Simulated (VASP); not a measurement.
W (a cell with a defect), 17 atoms in the cell. The cell holds a defect, 17 atoms: a = 6.320 Å, b = 6.320 Å, c = 6.320 Å, α = 90.00°, β = 90.00°, γ = 90.00°. 

```yaml
Program: VASP 6.6.1
Task: single point
Functional: PBEsol
Potentials_or_basis: VASP PAW PBE potentials, release 64 (W_sv)
Cutoff: 520 eV
k_mesh: 2 × 2 × 2
Occupations: fermi-dirac, width 0.1 eV
Spin: no spin polarisation
Dipole_correction: no
Further_INCAR_settings: LREAL = Auto; ALGO = Normal; EDIFF = 1e-06; NBANDS = 133
```

Potentials or basis: VASP PAW PBE potentials, release 64 (W_sv).

Run with:

```sh
$ cat potpaw_PBE.64/W_sv/POTCAR > POTCAR
$ mpirun -np 1 vasp_std > vasp.out
```

Hardware: 1 thread of Intel(R) Xeon(R) Platinum 8488C (Sapphire Rapids), on a shared host.

**Question.** Estimate the wall time of this run.

**Answer.** It took 6.5 min on 1 thread of Intel(R) Xeon(R) Platinum 8488C (Sapphire Rapids) (shared host), peak memory 0.41 GiB. Counts: scf iterations 18, k points 8.
